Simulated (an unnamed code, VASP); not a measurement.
**MgSe: VASP beside the unnamed code**

```xyz
4
Lattice="3.9607 0.0000 0.0000 0.0000 3.9607 0.0000 0.0000 0.0000 5.3713" Properties=species:S:1:pos:R:3 pbc="T T T"
Mg    0.0000    0.0000    0.0000
Mg    1.9804    1.9804    2.6857
Se    1.9804    1.9804    0.0000
Se    0.0000    0.0000    2.6857
```

Alike in both runs: task single point; functional PBEsol; k mesh 8 × 8 × 6; occupations gaussian, width 0.02 eV; no spin polarisation.

|  | VASP | unnamed code |
| --- | --- | --- |
| version | VASP 6.6.1 | unnamed code |
| potentials or method | VASP PAW PBE potentials, release 64 (Mg, Se), cutoff 600 eV | scalar-relativistic, plane waves, PAW |
| valence electrons in the cell | 16 | 52 |

The unnamed code gave:

| Quantity | Value |
| --- | --- |
| gap on the k mesh at the Fermi level (eV) | 1.55 |
| least direct gap on the mesh (eV) | 1.55 |
| pressure (GPa) | -2.2 |

Which values does VASP return?

gap on the k mesh at the Fermi level (eV): 1.53; least direct gap on the mesh (eV): 1.53; pressure (GPa): -2.3.

VASP's potentials were made for PBE, not for PBEsol, and the unnamed code warns of the same on its side. VASP's potentials hold 16 valence electrons a cell and the unnamed code's 52, so a difference there can come from the potentials and not from the codes.

Cost of the runs:

- unnamed code: 4.3 s of wall time on 4 threads of an Arm Neoverse V1, started by `dft run input.yaml --threads 4 --pin off --max-ram 12288MiB --backend cpu --events-out ev --progress --plain --runs-dir out`.

Each run was timed once on a shared host, so it is rough. A run may also have computed things that aren't shown. The unnamed code was a development build.
